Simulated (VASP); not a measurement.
Write the native input for VASP 6.6.1 that does the following.

| Quantity | Value |
| --- | --- |
| Task | relaxation of cell and atoms |
| Functional | PBE |
| Potentials or basis | VASP PAW PBE potentials, release 64 (Be, S) |
| Cutoff | 600 eV |
| k mesh | 6 × 6 × 6 |
| Occupations | gaussian, width 0.1 eV |
| Spin | no spin polarisation |
| Dipole correction | no |
| Further INCAR settings | ALGO = Normal; EDIFF = 1e-06; IBRION = 2; EDIFFG = -0.025; NSW = 80; ISIF = 3 |

The structure of BeS lies in POSCAR:

```
BeS
1.0
   -0.0067417008      2.4206358416      2.4508588667
    2.3865165416      2.4075814950      0.0063126458
   -2.4385996097      4.8609334122     -2.4637788948
Be S
2 2
Direct
    0.1239286566      0.1094056388      0.6270148235
    0.6239890482      0.6276682190      0.1374375917
    0.0124324178     -0.0043442962     -0.0018659304
    0.4896498774      0.5172704385      0.4874135152
```

These files were run (other wordings do the same):

INCAR

```
PREC = Accurate
ENCUT = 600
EDIFF = 1E-6
ISMEAR = 0
SIGMA = 0.1
LREAL = F
LASPH = T
NELM = 60
ALGO = Normal
ISIF = 3
LWAVE = F
LCHARG = F
GGA = PE
IBRION = 2
NSW = 80
EDIFFG = -0.025
```

KPOINTS

```
Automatic mesh
0
Gamma
  6 6 6
```

Potentials or basis: VASP PAW PBE potentials, release 64 (Be, S).

Run with:

```bash
$ cat potpaw_PBE.64/Be/POTCAR potpaw_PBE.64/S/POTCAR > POTCAR
$ mpirun -np 1 vasp_std > vasp.out
```

It gave:

```json
{
 "Relaxed volume": "14.50 Å³/atom",
 "Relaxed cell": "a = 3.449 Å, b = 3.449 Å, c = 5.972 Å, α = 73.24°, β = 73.20°, γ = 60.00°",
 "Space group after relaxing (to 0.05 Å)": "F-43m (No. 216)",
 "Energy gained by relaxing": "33.0 meV/atom",
 "Ionic steps": "12",
 "Pressure after relaxing": "0.0 GPa",
 "Largest force after relaxing": "0.009 eV/Å",
 "Band gap on the k mesh": "3.14 eV"
}
```

Wall time 16 min on 1 thread of AMD EPYC 7R13, with other jobs on the host, peak memory 0.22 GiB.
